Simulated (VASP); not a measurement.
Crystal: AgRh.

```
CELL_PARAMETERS angstrom
2.77759 0.00000 0.00000
-1.38879 2.40546 0.00000
0.00000 0.00000 4.80860
ATOMIC_POSITIONS crystal
Ag 0.00000 0.00000 0.50000
Rh 0.66667 0.33333 0.00000
```

Base run:

```yaml
Program: VASP 6.6.1
Functional: PBE
Potentials_or_basis: VASP PAW PBE potentials, release 64 (Ag, Rh_pv)
Cutoff: 500 eV
k_mesh: 9 × 9 × 5
Occupations: fermi-dirac, width 0.05 eV
Spin: no spin polarisation
```

Its results: band gap on the k mesh zero (bands 13 and 14 overlap by 1.05 eV); pressure -2.3 GPa.

**Question.** The run is repeated on the same cell with these changes: functional from PBE to PBEsol. What comes out?

**Answer.** Band gap on the k mesh zero (bands 13 and 14 overlap by 1.05 eV); pressure -10.6 GPa.

PBEsol binds more tightly than PBE, so the same cell stands under less pressure.

Caveats: the cell stands under tension (at least some runs); the PAW data sets were made with another functional, which shifts forces and pressure a little (at least some runs).

Wall times with 2 atoms in the input: PBE single point, 16 s; PBEsol single point, 28 s. They ran on one MPI rank of Intel Xeon 8481C. Launch command: `mpirun -np 1 vasp_std > vasp.out`. This isn't a like-for-like benchmark. The hosts were shared with other jobs, which can slow a run.
